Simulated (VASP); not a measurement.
The system is Ba3Mg2.

```
CELL_PARAMETERS angstrom
5.26128 0.00000 0.00000
0.00000 5.26128 0.00000
0.00000 0.00000 5.26128
ATOMIC_POSITIONS crystal
Ba 0.50000 0.00000 0.00000
Ba 0.00000 0.50000 0.00000
Ba 0.00000 0.00000 0.50000
Mg 0.50000 0.50000 0.50000
Mg 0.00000 0.00000 0.00000
```

The cell was generated, and may not be a known phase.

```yaml
Program: VASP 6.6.1
Task: relaxation of cell and atoms
Functional: PBE
Potentials_or_basis: VASP PAW PBE potentials, release 64 (Ba_sv, Mg)
Cutoff: 600 eV
k_mesh: 3 × 3 × 3
Occupations: gaussian, width 0.2 eV
Spin: no spin polarisation
```

At the start: pressure 20.3 GPa; volume 29.13 Å³/atom.

Q: Where does the relaxation end?

A: Over 5 steps the energy falls by 1141.0 meV/atom and the volume is 60.87 Å³/atom (+109.0 %); space group Pm-3m (No. 221, to 0.1 Å) before and after.

The path:
```csv
step,energy change (eV),largest force (eV/Å),pressure (GPa),volume (Å³)
1,0.0000,0.0000,20.29,145.64
2,-5.2092,0.0000,3.04,238.06
3,-5.6418,0.0000,0.91,274.77
4,-5.4511,0.0000,-1.18,359.12
5,-5.7048,0.0000,-0.15,304.35
```

Final structure:
```
CELL_PARAMETERS angstrom
6.72650 0.00000 0.00000
0.00000 6.72650 0.00000
0.00000 0.00000 6.72650
ATOMIC_POSITIONS crystal
Ba 0.50000 0.00000 0.00000
Ba 0.00000 0.50000 0.00000
Ba 0.00000 0.00000 0.50000
Mg 0.50000 0.50000 0.50000
Mg 0.00000 0.00000 0.00000
```

Caveat: the k points lie up to 0.31 Å⁻¹ apart in the final cell; the volume moved by over 15 % at a fixed basis, so the end points are rough.

Run time: the PBE cell relaxation behind this (5 atoms in its input) took 2 min (wall time) on one MPI rank of Intel Xeon 8481C. Command: `mpirun -np 1 vasp_std > vasp.out`. The host was shared, so the time is rough.
